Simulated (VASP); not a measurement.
## Sr: electric field gradients with r2SCAN

The system is Sr.

```
CELL_PARAMETERS angstrom
0.00000 4.80912 4.80912
4.80912 0.00000 4.80912
4.80912 4.80912 0.00000
ATOMIC_POSITIONS crystal
Sr 0.00000 0.00000 0.00000
Sr 0.25000 0.25000 0.25000
```

This isn't the form of Sr at room conditions, which is fcc.

```
Program                : VASP 6.6.1
Task                   : electric field gradients
Functional             : r2SCAN
Potentials or basis    : VASP PAW PBE potentials, release 64 (Sr_sv)
Cutoff                 : 520 eV
k mesh                 : 11 × 11 × 11
Occupations            : fermi-dirac, width 0.08 eV
Spin                   : no spin polarisation
Dipole correction      : no
Further INCAR settings : ALGO = Normal; EDIFF = 1e-08; NBANDS = 17
```

The pressure is 0.1 GPa, the band gap on the k mesh is zero (bands 10 and 11 overlap by 0.83 eV) and the largest electric field gradient by atom is under 0.05 V/Å² on every atom.

Levels at points of the mesh, in eV from the Fermi level:
```csv
k point,band 7,band 8,band 9,band 10,band 11,band 12,band 13,band 14
"(0.00, 0.00, 0.00)",-20.44,-20.44,-2.82,0.70,0.70,0.70,1.01,1.01
```

It took 29 min on 1 thread of Intel(R) Xeon(R) Platinum 8488C (Sapphire Rapids) (shared host), peak memory 0.51 GiB.

Caveat: the PAW data sets were made with another functional, which shifts forces and pressure a little.
